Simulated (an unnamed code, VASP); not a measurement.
## One calculation of LiNbO3, two programs

```
Li Nb O
1.0
     2.59495    1.49820    4.67222
    -5.18990    2.99639    9.34445
     0.00000   -5.99278    9.34445
Li Nb O
8 8 24
Cartesian
  0.0004 -0.0001 10.0685
  0.0001 0.0004 3.0602
  0.0004 -2.9965 14.7407
  0.0001 -2.9959 7.7324
  -2.5945 1.4981 14.7407
  -2.5949 1.4986 7.7324
  -2.5945 -1.4983 19.4130
  -2.5949 -1.4977 12.4046
  -0.0009 -0.0007 14.0131
  -0.0010 -0.0005 7.0048
  -0.0009 -2.9970 18.6853
  -0.0010 -2.9968 11.6770
  -2.5958 1.4975 18.6853
  -2.5960 1.4977 11.6770
  -2.5958 -1.4988 23.3576
  -2.5960 -1.4986 16.3492
  -0.9454 -1.2836 8.4533
  -0.6419 1.4576 8.4593
  1.5865 -0.1710 8.4592
  0.6451 -1.5370 6.1231
  1.0106 1.3212 6.1172
  -1.6536 0.2135 6.1232
  -0.9454 -4.2800 13.1255
  -0.6419 -1.5388 13.1315
  1.5865 -3.1674 13.1314
  0.6451 -4.5334 10.7953
  1.0106 -1.6752 10.7894
  -1.6536 -2.7829 10.7954
  -3.5404 0.2146 13.1255
  -3.2368 2.9558 13.1315
  -1.0085 1.3272 13.1314
  -1.9498 -0.0388 10.7953
  -1.5843 2.8194 10.7894
  -4.2485 1.7117 10.7954
  -3.5404 -2.7818 17.7977
  -3.2368 -0.0406 17.8038
  -1.0085 -1.6692 17.8036
  -1.9498 -3.0352 15.4675
  -1.5843 -0.1770 15.4616
  -4.2485 -1.2847 15.4677
```

Alike in both runs: task single point; functional PBE; k mesh 1 × 1 × 1; occupations fermi-dirac, width 0.01 eV; no spin polarisation.

|  | VASP | unnamed code |
| --- | --- | --- |
| version | VASP 6.6.1 | unnamed code |
| potentials or method | VASP PAW PBE potentials, release 64 (Li_sv, Nb_sv, O) | plane-wave PAW DFT |
| plane-wave cutoff (eV) | 520 | 420 |
| valence electrons in the cell | 272 | 272 |

|  | VASP | unnamed code | unnamed code less VASP |
| --- | --- | --- | --- |
| gap on the k mesh at the Fermi level (eV) | 3.49 | 3.51 | +0.013 |
| rms of the force components (eV/Å) | 0.229 | 0.236 | +0.0073 |

The functional is the same, so the differences come from potentials, cutoffs and numerics.

The k mesh is coarse, so the values compare programs but aren't converged. Noted on VASP's run: the cutoff is under 1.25 times that of the potentials, so the pressure is a little rough.

Run times:

|  | VASP | unnamed code |
| --- | --- | --- |
| wall time | not given | 1.6 s |
| run on | 1 core | 8 threads |
| processor | Intel Xeon 8259CL | Intel Xeon 6975P-C (Granite Rapids) |
| launch command | `mpirun -np 1 vasp_gam > vasp.out` | `dft run input.yaml --threads 8 --pin off --max-ram 19783MiB --backend cpu --events-out ev --progress --plain --runs-dir out` |

Each run was timed once on a host shared with other jobs, which can slow it. A run may also have computed things that aren't shown. The unnamed code was a development build. These times show the scale of the cost.
